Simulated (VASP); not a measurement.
Input of a VASP 6.6.1 run:

Contents of INCAR:

```
SYSTEM = CsBr
PREC = Accurate
ENCUT = 500
EDIFF = 1E-6
ISMEAR = -1
SIGMA = 0.05
LREAL = .FALSE.
LASPH = .TRUE.
NELM = 120
ALGO = Normal
ISIF = 2
LWAVE = .FALSE.
LCHARG = .FALSE.
GGA = CA
NBANDS = 15
GGA_COMPAT = .FALSE.
```

File KPOINTS:

```
regular mesh
0
G
  6 6 6
  0 0 0
```

Contents of POSCAR:

```
CsBr
1.0
    4.2373194383      0.0000000000      0.0000000000
    0.0000000000      4.2373194383      0.0000000000
    0.0000000000      0.0000000000      4.2373194383
Cs Br
1 1
Direct
    0.0000000000      0.0000000000      0.0000000000
    0.5000000000      0.5000000000      0.5000000000
```

Potentials or basis: VASP PAW LDA potentials, release 64 (Cs_sv, Br).

Launch:

```console
$ cat potpaw_LDA.64/Cs_sv/POTCAR potpaw_LDA.64/Br/POTCAR > POTCAR
$ mpirun -np 1 vasp_std > vasp.out
```

Predict the pressure.

-1.2 GPa.

What does it give for the band gap on the k mesh?

4.27 eV.

Caveat: spin-orbit coupling is left out, which moves the levels of the heavy elements.

Timing: the LDA single point behind this (2 atoms in its input) took 19 s (wall time) on one MPI rank of Intel Xeon Platinum 8259CL (Skylake/Cascade Lake). The host was shared, so the time is rough.
